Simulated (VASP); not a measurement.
A run of VASP 6.6.1:

Contents of INCAR:

```
  ALGO = Normal
  EDIFF = 1E-6
  ENCUT = 520
  GGA = PS
  ISIF = 2
  ISMEAR = -1
  LASPH = T
  LCHARG = T
  LELF = T
  LREAL = F
  LVHAR = T
  LWAVE = F
  NBANDS = 24
  NELM = 100
  PREC = Accurate
  SIGMA = 0.02
```

Contents of KPOINTS:

```
k-points
0
Gamma
  6 6 4
```

POSCAR

```
CsI
1.0
    6.5041264713      0.0000000000      0.0000000000
   -3.2520632356      5.6327387536      0.0000000000
    0.0000000000      0.0000000000      7.5800129333
Cs I
2 2
Direct
    0.3333333333      0.6666666667      0.2500000000
    0.6666666667      0.3333333333      0.7500000000
    0.6666666667      0.3333333333      0.2500000000
    0.3333333333      0.6666666667      0.7500000000
```

Potentials or basis: VASP PAW PBE potentials, release 64 (Cs_sv, I).

Command:

```console
$ cat potpaw_PBE.64/Cs_sv/POTCAR potpaw_PBE.64/I/POTCAR > POTCAR
$ mpirun -np 1 vasp_std > vasp.out
```

Hardware: 1 thread of Intel(R) Xeon(R) Platinum 8488C (Sapphire Rapids) (shared host).

Estimate the wall time of this run.

Wall time 83 s on 1 thread of Intel(R) Xeon(R) Platinum 8488C (Sapphire Rapids), on a shared host, peak memory 0.4 GiB. Counts: scf iterations 13, k points 21.
